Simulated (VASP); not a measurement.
A run of VASP 6.6.1 is set up as follows.

The input POSCAR:

```
ZrS
1.0
    0.0023080796      2.5902278765      2.5784757875
    2.5712696779      0.0047062676      2.5760775994
    2.6034255351      2.6199855458     -0.0274495897
Zr S
1 1
Direct
   -0.0346920541      0.0104428030     -0.0023085666
    0.5223744442      0.4693739948      0.4883330470
```

File INCAR.step1:

```
  PREC = Accurate
  ENCUT = 520
  ISMEAR = 0
  SIGMA = 0.1
  LREAL = F
  LASPH = T
  NELM = 80
  NBANDS = 16
  GGA = PE
  ALGO = Normal
  EDIFF = 1E-4
  LWAVE = T
  LCHARG = F
```

File INCAR.step2:

```
  PREC = Accurate
  ENCUT = 520
  EDIFF = 1E-7
  ISMEAR = 0
  SIGMA = 0.1
  LREAL = F
  LASPH = T
  NELM = 80
  ALGO = Normal
  ISIF = 2
  LWAVE = F
  LCHARG = F
  METAGGA = R2SCAN
  LMIXTAU = T
  NBANDS = 16
  ISTART = 1
```

Contents of KPOINTS:

```
regular mesh
0
Gamma
  6 6 6
```

Potentials or basis: VASP PAW PBE potentials, release 64 (Zr_sv, S).

Command:

```console
$ cat potpaw_PBE.64/Zr_sv/POTCAR potpaw_PBE.64/S/POTCAR > POTCAR
$ cp INCAR.step1 INCAR
$ mpirun -np 1 vasp_std > vasp.out
$ cp INCAR.step2 INCAR
$ mpirun -np 1 vasp_std > vasp.out
```

(1) What does it give for the largest force?

(2) What does it give for the band gap on the k mesh?

Results:

(1) 1.062 eV/Å.

(2) zero (band 9 reaches 12.82 eV, above the bottom of band 10 at 10.13 eV).

Caveat: the PAW data sets were made with another functional, which shifts forces and pressure a little.

Cost: the r2SCAN single point behind this (2 atoms in its input) took 3.2 min (wall time) on one MPI rank of Intel Xeon Platinum 8375C (Ice Lake). The host was shared, so the time is rough.
